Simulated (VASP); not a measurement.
# Sb (Im-3m) in VASP: a series of runs, part 2 of 2

VASP 6.6.1. The steps go on from the part before.

### Step 4. Relaxation of cell and atoms, PBEsol

The input, INCAR:

```
SYSTEM = Sb
ALGO = Normal ; EDIFF = 1E-6
EDIFFG = -0.05 ; ENCUT = 600
GGA = PS ; IBRION = 2
ISIF = 3 ; ISMEAR = 0
LASPH = .TRUE. ; LCHARG = .FALSE.
LREAL = .FALSE. ; LWAVE = .FALSE.
NELM = 60 ; NSW = 80
PREC = Accurate ; SIGMA = 0.1
```

The input, KPOINTS:

```
k-points
0
G
  10 10 10
  0 0 0
```

The input, POSCAR:

```
Sb
1.0
   -1.4280883106      1.4280883106      1.4280883106
    1.4280883106     -1.4280883106      1.4280883106
    1.4280883106      1.4280883106     -1.4280883106
Sb
1
Direct
    0.0000000000      0.0000000000      0.0000000000
```

The run is started by

```bash
cat potpaw_PBE.64/Sb/POTCAR > POTCAR
mpirun -np 1 vasp_std > vasp.out
```

Wall time 19 s (1 thread of AMD EPYC 7R13 (Zen 3), shared host); peak memory 0.09 GiB.

Results (log left out):

* Free energy: -4.3725 eV
* Relaxed volume: 26.29 Å³/atom
* Relaxed cell: a = 3.244 Å, b = 3.244 Å, c = 3.244 Å, α = 109.47°, β = 109.47°, γ = 109.47°
* Space group after relaxing (to 0.05 Å): Im-3m (No. 229)
* Energy gained by relaxing: 7583.1 meV/atom
* Ionic steps: 8
* Pressure after relaxing: -0.2 GPa

Step by step:
| step | energy change (eV) | largest force (eV/Å) | pressure (GPa) | volume (Å³) |
| --- | --- | --- | --- | --- |
| 1 | 0.0000 | 0.0000 | 364.33 | 11.65 |
| 2 | -3.8077 | 0.0000 | -1.42 | 137.72 |
| 3 | -3.9057 | 0.0000 | -1.75 | 127.76 |
| 4 | -4.0306 | 0.0000 | -2.18 | 117.52 |
| 5 | -6.4651 | 0.0000 | -10.66 | 45.98 |
| 6 | -7.5707 | 0.0000 | 3.48 | 25.02 |
| 7 | -7.5678 | 0.0000 | -3.26 | 27.65 |
| 8 | -7.5831 | 0.0000 | -0.20 | 26.29 |

Final structure:
```cif
data_structure
_symmetry_space_group_name_H-M 'P 1'
_symmetry_Int_Tables_number 1
_cell_length_a 3.2444
_cell_length_b 3.2444
_cell_length_c 3.2444
_cell_angle_alpha 109.471
_cell_angle_beta 109.471
_cell_angle_gamma 109.471
_cell_volume 26.29
loop_
_atom_site_label
_atom_site_type_symbol
_atom_site_fract_x
_atom_site_fract_y
_atom_site_fract_z
_atom_site_occupancy
Sb1 Sb 0.00000 0.00000 0.00000 1
```

Levels at points of the mesh, in eV from the Fermi level:
```csv
k point,band 1,band 2,band 3,band 4,band 5,band 6
"(0.00, 0.00, 0.00)",-13.03,5.69,5.69,5.69,10.71,10.71
"(0.50, 0.00, 0.00)",-8.84,-5.74,1.76,3.82,6.51,6.99
"(0.50, 0.50, 0.50)",-5.48,-2.04,-2.04,-2.04,2.92,2.92
```

Caveat: the volume moved by over 15 % at a fixed basis, so the end points are rough; the PAW data sets were made with another functional, which shifts forces and pressure a little; spin-orbit coupling is left out, which moves the levels of the heavy elements.

### Step 5. Single point, PBEsol

This run uses another cell than the first one, of 25.93 Å³/atom, 2.226 times its volume.

The input, INCAR:

```
PREC     = Accurate       # precision mode
ENCUT    = 520            # plane-wave cutoff, eV
EDIFF    = 1E-6           # SCF threshold, eV
ISMEAR   = 0              # smearing method
SIGMA    = 0.1            # smearing width, eV
LREAL    = False          # projectors in reciprocal space
LASPH    = True           # aspherical terms in the spheres
NELM     = 60             # most SCF steps
ALGO     = Normal         # electronic algorithm
ISIF     = 2              # what is computed and relaxed
LWAVE    = False          # write WAVECAR
LCHARG   = False          # write CHGCAR
GGA      = PS             # functional
NBANDS   = 8              # bands
```

The input, KPOINTS:

```
Automatic mesh
0
Gamma
  16 16 16
```

The input, POSCAR:

```
Sb
1.0
   -1.8646393405      1.8646393405      1.8646393405
    1.8646393405     -1.8646393405      1.8646393405
    1.8646393405      1.8646393405     -1.8646393405
Sb
1
Direct
    0.0000000000      0.0000000000      0.0000000000
```

The run is started by

```bash
cat potpaw_PBE.64/Sb/POTCAR > POTCAR
mpirun -np 1 vasp_std > vasp.out
```

Wall time 10 s (1 thread of Intel Xeon Platinum 8259CL at 2.50GHz (Skylake/Cascade Lake), shared host); peak memory 0.16 GiB.

Results (log left out):

```yaml
Free_energy: -4.3871 eV
Pressure: 0.0 GPa
```

Levels at points of the mesh, in eV from the Fermi level:
| k point | band 1 | band 2 | band 3 | band 4 | band 5 | band 6 | band 7 |
| --- | --- | --- | --- | --- | --- | --- | --- |
| (0.00, 0.00, 0.00) | -13.10 | 5.84 | 5.84 | 5.84 | 10.80 | 10.80 | 10.80 |
| (0.50, 0.00, 0.00) | -8.83 | -5.78 | 1.83 | 3.91 | 6.60 | 7.05 | 14.06 |
| (0.50, 0.50, 0.50) | -5.37 | -2.03 | -2.03 | -2.03 | 2.93 | 2.93 | 17.92 |

Caveat: the PAW data sets were made with another functional, which shifts forces and pressure a little; spin-orbit coupling is left out, which moves the levels of the heavy elements.

### Step 6. Relaxation of cell and atoms, PBEsol

This run uses another cell than the first one, of 26.09 Å³/atom, 2.239 times its volume.

The input, INCAR:

```
SYSTEM = Sb
ALGO = Normal ; EDIFF = 1E-6
EDIFFG = -0.01 ; ENCUT = 600
GGA = PS ; IBRION = 2
ISIF = 3 ; ISMEAR = 0
LASPH = .True. ; LCHARG = .False.
LREAL = .False. ; LWAVE = .False.
NELM = 60 ; NSW = 80
PREC = Accurate ; SIGMA = 0.1
```

The input, KPOINTS:

```
k-points
0
Gamma
  16 16 16
  0 0 0
```

The input, POSCAR:

```
Sb
1.0
   -1.8682937338      1.8682937338      1.8682937338
    1.8682937338     -1.8682937338      1.8682937338
    1.8682937338      1.8682937338     -1.8682937338
Sb
1
Direct
    0.0000000000      0.0000000000      0.0000000000
```

Potentials or basis: VASP PAW PBE potentials, release 64 (Sb).

The run is started by

```bash
cat potpaw_PBE.64/Sb/POTCAR > POTCAR
mpirun -np 1 vasp_std > vasp.out
```

It took 19 s on 1 thread of Intel Xeon Platinum 8488C (Sapphire Rapids), shared host; peak memory 0.17 GiB.

It converged, with:

* Free energy: -4.3871 eV
* Relaxed volume: 25.93 Å³/atom
* Relaxed cell: a = 3.230 Å, b = 3.230 Å, c = 3.230 Å, α = 109.47°, β = 109.47°, γ = 109.47°
* Space group after relaxing (to 0.05 Å): Im-3m (No. 229)
* Energy gained by relaxing: 0.2 meV/atom
* Ionic steps: 3
* Pressure after relaxing: 0.0 GPa

The path:
```csv
step,energy change (eV),largest force (eV/Å),pressure (GPa),volume (Å³)
1,0.0000,0.0000,-0.40,26.09
2,-0.0001,0.0000,0.24,25.84
3,-0.0002,0.0000,0.00,25.93
```

Final structure:
```xyz
1
Lattice="-1.8646 1.8646 1.8646 1.8646 -1.8646 1.8646 1.8646 1.8646 -1.8646" Properties=species:S:1:pos:R:3 pbc="T T T"
Sb    0.0000    0.0000    0.0000
```

Levels at points of the mesh, in eV from the Fermi level:
| k point | band 1 | band 2 | band 3 | band 4 | band 5 | band 6 |
| --- | --- | --- | --- | --- | --- | --- |
| (0.00, 0.00, 0.00) | -13.10 | 5.84 | 5.84 | 5.84 | 10.80 | 10.80 |
| (0.50, 0.00, 0.00) | -8.83 | -5.78 | 1.83 | 3.91 | 6.60 | 7.05 |
| (0.50, 0.50, 0.50) | -5.37 | -2.03 | -2.03 | -2.03 | 2.93 | 2.93 |

Caveat: the PAW data sets were made with another functional, which shifts forces and pressure a little; spin-orbit coupling is left out, which moves the levels of the heavy elements.

### Step 7. The runs side by side

```csv
task,cell,k mesh,cutoff (eV),gap on the mesh (eV),pressure (GPa),relaxed volume (Å³/atom)
single point,"a = 2.474 Å, angles 109.5°, 1 atom",8 × 8 × 8,520,none,362.7,-
single point,"a = 3.236 Å, angles 109.5°, 1 atom",10 × 10 × 10,520,none,0.3,-
relaxation of cell and atoms,"relaxed from a = 2.474 Å, angles 109.5°, 1 atom",10 × 10 × 10,600,none,-0.2,26.29
single point,"a = 3.230 Å, angles 109.5°, 1 atom",16 × 16 × 16,520,none,0.0,-
relaxation of cell and atoms,"relaxed from a = 3.236 Å, angles 109.5°, 1 atom",16 × 16 × 16,600,none,0.0,25.93
```

Alike in all rows: level PBEsol; potentials or basis VASP PAW PBE potentials, release 64 (Sb); no spin polarisation; smearing gaussian 0.1 eV.

Caveats: some runs use coarse meshes; the PAW data sets were made with another functional, which shifts forces and pressure a little; spin-orbit coupling is left out, which moves the levels of the heavy elements; the volume moved by over 15 % at a fixed basis, so the end points are rough (some runs).

Absolute energies hang on the potentials; compare differences alone.
